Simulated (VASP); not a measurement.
# Mg3Sn3N (P6mm) in VASP: single point with PBE

Aim: the single point of Mg3Sn3N with PBE.

Program: VASP 6.6.1. These are calculated values, not measurements. Logs are shortened: lines on timing, memory, paths and dates and some standing lists are left out, and cuts for length are marked.

## Step 1: The cell of the first run

The typed cell holds 7 atoms: a = 5.874 Å, b = 5.874 Å, c = 6.005 Å, α = 90.00°, β = 90.00°, γ = 120.00°.

The cell was generated, and may not be a known phase.

## Step 2: Single point, PBE

Input file INCAR:

```
SYSTEM = Mg3Sn3N
ALGO     = Normal         ! electronic algorithm
EDIFF    = 1E-6           ! SCF threshold, eV
ENCUT    = 600            ! plane-wave cutoff, eV
GGA      = PE             ! functional
GGA_COMPAT= .FALSE.      
ISIF     = 2              ! what is computed and relaxed
ISMEAR   = 0              ! smearing method
LASPH    = .TRUE.         ! aspherical terms in the spheres
LCHARG   = .TRUE.         ! write CHGCAR
LELF     = .TRUE.         ! ELF
LREAL    = .FALSE.        ! projectors in reciprocal space
LVHAR    = .TRUE.       
LWAVE    = .FALSE.        ! write WAVECAR
NBANDS   = 36             ! bands
NELM     = 120            ! most SCF steps
PREC     = Accurate       ! precision mode
SIGMA    = 0.2            ! smearing width, eV
```

Input file KPOINTS:

```
k-points
0
G
  4 4 2
  0 0 0
```

Input file POSCAR:

```
Mg3Sn3N
1.0
    5.8738526459      0.0000000034      0.0000000000
   -2.9369263259      5.0869056077      0.0000000000
    0.0000000000      0.0000000000      6.0053240313
Mg Sn N
3 3 1
Direct
    0.5000000000      0.0000000000      0.4877937151
    0.0000000000      0.5000000000      0.4877937151
    0.5000000000      0.5000000000      0.4877937151
    0.5000000000      0.0000000000      0.9880077824
    0.0000000000      0.5000000000      0.9880077824
    0.5000000000      0.5000000000      0.9880077824
    0.0000000000      0.0000000000      0.4872956775
```

Potentials or basis: VASP PAW PBE potentials, release 64 (Mg, Sn_d, N).

Launch:

```
$ cat potpaw_PBE.64/Mg/POTCAR potpaw_PBE.64/Sn_d/POTCAR potpaw_PBE.64/N/POTCAR > POTCAR
$ mpirun -np 1 vasp_std > vasp.out
```

OUTCAR:

```text
SYSTEM = Mg3Sn3N
   EDIFF = 1E-6
   ENCUT = 600
   GGA = PE
   ISIF = 2
   ISMEAR = 0
   LASPH = .TRUE.
   LREAL = .FALSE.
   NELM = 120
   PREC = Accurate

 ion  position               nearest neighbor table
   1  0.500  0.000  0.488-   2 2.94   2 2.94   3 2.94   3 2.94   4 3.00   4 3.00
   2  0.000  0.500  0.488-   1 2.94   1 2.94   3 2.94   3 2.94   5 3.00   5 3.00
   3  0.500  0.500  0.488-   1 2.94   1 2.94   2 2.94   2 2.94   6 3.00   6 3.00
   4  0.500  0.000  0.988-   5 2.94   5 2.94   6 2.94   6 2.94   1 3.00   1 3.00
   5  0.000  0.500  0.988-   4 2.94   4 2.94   6 2.94   6 2.94   2 3.00   2 3.00
   6  0.500  0.500  0.988-   4 2.94   4 2.94   5 2.94   5 2.94   3 3.00   3 3.00
   7  0.000  0.000  0.487-

  LATTYP: Found a hexagonal cell.
 ALAT       =     5.8738526459
 C/A-ratio  =     1.0223824793

  Lattice vectors:

 A1 = (   5.8738526459,   0.0000000034,   0.0000000000)
 A2 = (  -2.9369263259,   5.0869056077,   0.0000000000)
 A3 = (   0.0000000000,   0.0000000000,   6.0053240313)

Analysis of symmetry for initial positions (statically):
=====================================================================
 Subroutine PRICEL returns:
 Original cell was already a primitive cell.

 Routine SETGRP: Setting up the symmetry group for a
 hexagonal supercell.

 Subroutine GETGRP returns: Found 12 space group operations
 (whereof 12 operations were pure point group operations)
 out of a pool of 24 trial point group operations.

The static configuration has the point symmetry C_6v.

Analysis of symmetry for dynamics (positions and initial velocities):
=====================================================================
 Subroutine PRICEL returns:
 Original cell was already a primitive cell.

 Routine SETGRP: Setting up the symmetry group for a
 hexagonal supercell.

 Subroutine GETGRP returns: Found 12 space group operations
 (whereof 12 operations were pure point group operations)
 out of a pool of 24 trial point group operations.

The dynamic configuration has the point symmetry C_6v.

 Subroutine INISYM returns: Found 12 space group operations
 (whereof 12 operations are pure point group operations),
 and found     1 'primitive' translations

----------------------------------------------------------------------------------------

                                     Primitive cell

  volume of cell :     179.4375

  direct lattice vectors                    reciprocal lattice vectors
     5.873852646  0.000000003  0.000000000     0.170246014  0.098291582  0.000000000
    -2.936926326  5.086905608  0.000000000    -0.000000000  0.196583164  0.000000000
     0.000000000  0.000000000  6.005324031     0.000000000  0.000000000  0.166518908

  length of vectors
     5.873852646  5.873852646  6.005324031     0.196583164  0.196583164  0.166518908

  position of ions in fractional coordinates (direct lattice)
     0.500000000  0.000000000  0.487793715
     0.000000000  0.500000000  0.487793715
     0.500000000  0.500000000  0.487793715
     0.500000000  0.000000000  0.988007782
     0.000000000  0.500000000  0.988007782
     0.500000000  0.500000000  0.988007782
     0.000000000  0.000000000  0.487295678

  ion indices of the primitive-cell ions
   primitive index   ion index
                 1           1
                 2           2
                 3           3
                 4           4
                 5           5
                 6           6
                 7           7

----------------------------------------------------------------------------------------

 KPOINTS: k-points

Automatic generation of k-mesh.
 Grid dimensions read from file:
 generate k-points for:    4    4    2

 Generating k-lattice:

  Cartesian coordinates                     Fractional coordinates (reciprocal lattice)
     0.042561503  0.024572896  0.000000000     0.250000000  0.000000000  0.000000000
    -0.000000000  0.049145791  0.000000000     0.000000000  0.250000000  0.000000000
     0.000000000  0.000000000  0.083259454     0.000000000  0.000000000  0.500000000

  Length of vectors
     0.049145791  0.049145791  0.083259454

  Shift w.r.t. Gamma in fractional coordinates (k-lattice)
     0.000000000  0.000000000  0.000000000

 Subroutine IBZKPT returns following result:
 ===========================================

 Found      8 irreducible k-points:

 Following reciprocal coordinates:
            Coordinates               Weight
  0.000000  0.000000  0.000000      1.000000
  0.250000 -0.000000  0.000000      6.000000
  0.500000 -0.000000  0.000000      3.000000
  0.250000  0.250000  0.000000      6.000000
  0.000000  0.000000  0.500000      1.000000
  0.250000 -0.000000  0.500000      6.000000
  0.500000 -0.000000  0.500000      3.000000
  0.250000  0.250000  0.500000      6.000000
   k-points           NKPTS =      8   k-points in BZ     NKDIM =      8   number of bands    NBANDS=     36
   number of dos      NEDOS =    301   number of ions     NIONS =      7
   total plane-waves  NPLWV = 110592
   dimension x,y,z NGX =    48 NGY =   48 NGZ =   48
   dimension x,y,z NGXF=    96 NGYF=   96 NGZF=   96
   ions per type =               3   3   1
   NGX,Y,Z   is equivalent  to a cutoff of  13.59, 13.59, 13.29 a.u.
   NGXF,Y,Z  is equivalent  to a cutoff of  27.17, 27.17, 26.58 a.u.
 SYSTEM =  Mg3Sn3N
   PREC   = accura    normal or accurate (medium, high low for compatibility)
   ISTART =      0    job   : 0-new  1-cont  2-samecut
   ICHARG =      2    charge: 1-file 2-atom 10-const
   ISPIN  =      1    spin polarized calculation?
   LNONCOLLINEAR =      F non collinear calculations
   LSORBIT =      F    spin-orbit coupling
   LASPH  =      T    aspherical Exc in radial PAW
   ENCUT  =  600.0 eV  44.10 Ry    6.64 a.u.  11.73 11.73 11.99*2*pi/ulx,y,z
   NELM   =    120;   NELMIN=  2; NELMDL= -5     # of ELM steps
   EDIFF  = 0.1E-05   stopping-criterion for ELM
   LREAL  =      F    real-space projection
   EDIFFG = 0.1E-04   stopping-criterion for IOM
   NSW    =      0    number of steps for IOM
   IBRION =     -1    ionic relax: 0-MD 1-quasi-New 2-CG
   NFREE  =      0    steps in history (QN), initial steepest desc. (CG)
   ISIF   =      2    stress and relaxation
   ISYM   =      2    0-nonsym 1-usesym 2-fastsym
   POTIM  = 0.5000    time-step for ionic-motion
   TEBEG  =    0.0;   TEEND  =   0.0 temperature during run
   PSTRESS=    0.0 pullay stress
   NELECT =      53.0000    total number of electrons
   NUPDOWN=      -1.0000    fix difference up-down
   EMIN   =  10.00;   EMAX   =-10.00  energy-range for DOS
   EFERMI =   0.00;   METHOD = LEGACY
   ISMEAR =     0;   SIGMA  =   0.20  broadening in eV -4-tet -1-fermi 0-gaus
   EFERMI_NEDOS =   21; number of points for ismear=-14 and -15
   IALGO  =     38    algorithm
   IMIX   =      4    mixing-type and parameters
     AMIX     =   0.40;   BMIX     =  1.00
     AMIX_MAG =   1.60;   BMIX_MAG =  1.00
  volume/ion in A,a.u.               =      25.63       172.99
  Fermi-wavevector in a.u.,A,eV,Ry     =   1.090257  2.060288 16.172719  1.188661
  Thomas-Fermi vector in A             =   2.226478
   LORBIT       =      0    0 simple, 1 ext, 2 COOP (PROOUT), +10 PAW based schemes
   GGA     = PE    functional components
   LHFCALC =     F    Hartree Fock is set to
   AEXX    =    0.0000 exact exchange contribution
   IVDW    =     0    specifies the selected vdW correction
   LEPSILON=     F    determine dielectric tensor
   LRPA    =     F    only Hartree local field effects (RPA)
 non-spin polarized calculation
 Gauss-broadening in eV      SIGMA  =   0.20
  energy-cutoff  :      600.00
  volume of cell :      179.44
 maximum number of plane-waves:      6029
 NGX is ok and might be reduce to    48

 number of electron      52.9999998 magnetization

 Free energy of the ion-electron system (eV)
  ---------------------------------------------------
  ext. energy  EPLUGINS =         0.00000000
  ---------------------------------------------------
  free energy    TOTEN  =       -19.41468558 eV

  energy without entropy =      -19.24942278  energy(sigma->0) =      -19.33205418

 E-fermi :   3.8336     XC(G=0):  -8.9442

 val. band max:        3.7918095525   @ k =   0.5000  -0.0000   0.0000
 cond. band min:       3.8442794795   @ k =   0.0000   0.0000   0.0000
 fundamental gap:      0.0524699269
 Fermi energy:         3.8335566111

 k-point     1 :       0.0000    0.0000    0.0000
  band No.  band energies     occupation
      1     -17.6591      2.00000
      2     -17.5626      2.00000
      3     -17.5626      2.00000
      4     -17.4592      2.00000
      5     -17.3729      2.00000
      6     -17.3536      2.00000
[... 28 lines left out ...]
     35       9.0596      0.00000
     36       9.0644      0.00000

 k-point     2 :       0.2500   -0.0000    0.0000
  band No.  band energies     occupation
      1     -17.6121      2.00000
      2     -17.5357      2.00000
      3     -17.4911      2.00000
      4     -17.4346      2.00000
      5     -17.3584      2.00000
      6     -17.3495      2.00000
[... 28 lines left out ...]
     35       8.8666      0.00000
     36       9.0920      0.00000

 k-point     3 :       0.5000   -0.0000    0.0000
  band No.  band energies     occupation
      1     -17.5855      2.00000
      2     -17.4101      2.00000
      3     -17.4042      2.00000
      4     -17.3742      2.00000
      5     -17.3322      2.00000
      6     -17.3269      2.00000
[... 28 lines left out ...]
     35       8.7064      0.00000
     36       9.7098      0.00000
[... 118 lines left out ...]
 k-point     7 :       0.5000   -0.0000    0.5000
  band No.  band energies     occupation
      1     -17.5852      2.00000
      2     -17.4100      2.00000
      3     -17.4043      2.00000
      4     -17.3736      2.00000
      5     -17.3316      2.00000
      6     -17.3264      2.00000
[... 28 lines left out ...]
     35       8.2159      0.00000
     36       8.5492      0.00000

 k-point     8 :       0.2500    0.2500    0.5000
  band No.  band energies     occupation
      1     -17.5319      2.00000
      2     -17.5107      2.00000
      3     -17.3968      2.00000
      4     -17.3611      2.00000
      5     -17.3593      2.00000
      6     -17.3488      2.00000
[... 28 lines left out ...]
     35       8.4679      0.00000
     36       9.0859      0.00000

------------------------ aborting loop because EDIFF is reached ----------------------------------------

  FORCE on cell =-STRESS in cart. coord.  units (eV):
  Direction    XX          YY          ZZ          XY          YZ          ZX
  --------------------------------------------------------------------------------------
  -------------------------------------------------------------------------------------
  Total        0.1195102      0.1195102     -0.0685184     -0.0000000      0.0000000      0.0000000
  in kB        1.0670929      1.0670929     -0.6117932     -0.0000000      0.0000000      0.0000000
  external PRESSURE =       0.5074642 kB  Pullay stress =       0.0000000 kB

 VOLUME and BASIS-vectors are now :
 -----------------------------------------------------------------------------
  energy-cutoff  :      600.00
  volume of cell :      179.44
      direct lattice vectors                 reciprocal lattice vectors
     5.873852646  0.000000003  0.000000000     0.170246014  0.098291582  0.000000000
    -2.936926326  5.086905608  0.000000000    -0.000000000  0.196583164  0.000000000
     0.000000000  0.000000000  6.005324031     0.000000000  0.000000000  0.166518908

 POSITION                                       TOTAL-FORCE (eV/Angst)
 -----------------------------------------------------------------------------------
      2.93693      0.00000      2.92936         0.000000     -0.000000      0.002952
     -1.46846      2.54345      2.92936         0.000000     -0.000000      0.002952
      1.46846      2.54345      2.92936         0.000000     -0.000000      0.002952
      2.93693      0.00000      5.93331        -0.000000     -0.000000     -0.003931
     -1.46846      2.54345      5.93331         0.000000      0.000000     -0.003931
      1.46846      2.54345      5.93331         0.000000      0.000000     -0.003931
      0.00000      0.00000      2.92637         0.000000     -0.000000      0.002936
 -----------------------------------------------------------------------------------
    total drift:                                0.000000      0.000000      0.000448

  FREE ENERGIE OF THE ION-ELECTRON SYSTEM (eV)
  ---------------------------------------------------
  free  energy   TOTEN  =       -19.4146855817 eV

  energy  without entropy=      -19.2494227796  energy(sigma->0) =      -19.33205418
```

Wall time 94 s (1 thread of Intel Xeon 8481C, shared host); peak memory 0.35 GiB.

Results:

```
Free energy            : -19.4147 eV
Pressure               : 0.1 GPa
Largest force          : 0.004 eV/Å
Band gap on the k mesh : zero (an odd number of electrons rules out a gap without spin polarisation)
```

Forces on the atoms (eV/Å):
```
Mg   0.000  0.000  0.003
Mg   0.000  0.000  0.003
Mg   0.000  0.000  0.003
Sn   0.000  0.000 -0.004
Sn   0.000  0.000 -0.004
Sn   0.000  0.000 -0.004
N    0.000  0.000  0.003
```

Caveat: the k points lie up to 0.52 Å⁻¹ apart, too coarse for converged energies and pressures of a metal; spin-orbit coupling is left out, which moves the levels of the heavy elements.

The gap in the log of VASP goes by the Fermi energy; the results here count the filled bands.